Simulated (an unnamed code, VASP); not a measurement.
## WC in VASP and in the unnamed code

```
W C
1.0
     2.89841    0.00000    0.00000
    -1.44921    2.51010    0.00000
     0.00000    0.00000    2.82761
W C
1 1
Direct
  0.99935 0.99870 0.00000
  0.67663 0.35325 0.50000
```

Change from the starting cell: mode 5 (621.9 1/cm) frozen in, largest displacement +0.050 Å.

Alike in both runs: task single point; functional PBEsol; k mesh 24 × 24 × 22; occupations gaussian, width 0.15 eV; no spin polarisation.

|  | VASP | unnamed code |
| --- | --- | --- |
| version | VASP 6.6.1 | unnamed code |
| potentials or method | VASP PAW PBE potentials, release 64 (W_sv, C) | scalar-relativistic, plane waves, PAW |
| plane-wave cutoff (eV) | 520 | 420 |
| valence electrons in the cell | 18 | 18 |

```tsv
	VASP	unnamed code	unnamed code less VASP
gap on the k mesh at the Fermi level (eV)	none	none	-
pressure (GPa)	1.8	0.5	-1.30
traceless stress, the component that is largest in VASP (GPa)	-2.58	-2.40	+0.176
rms of the force components (eV/Å)	0.513	0.510	-0.0032
```

VASP's potentials were made for PBE, not for PBEsol. Atom by atom the forces differ by 0.003 eV/Å (rms over components). A gap of «none» marks a metal or a gap that the smearing closes.

Spin-orbit coupling is off throughout.

Time and hardware:

|  | VASP | unnamed code |
| --- | --- | --- |
| wall time | not given | 24 s |
| run on | 1 core | 2 threads |
| processor | Intel Xeon Platinum 8488C (Sapphire Rapids) | Intel Xeon Platinum 8259CL (Skylake/Cascade Lake) |
| launch command | `mpirun -np 1 vasp_std > vasp.out` | `dft run input.yaml --threads 2 --pin off --max-ram 5120MiB --backend cpu --events-out ev --progress --plain --runs-dir out` |

Each run was timed once on a host shared with other jobs, which can slow it. A run may also have computed things that aren't shown. The unnamed code was a development build.
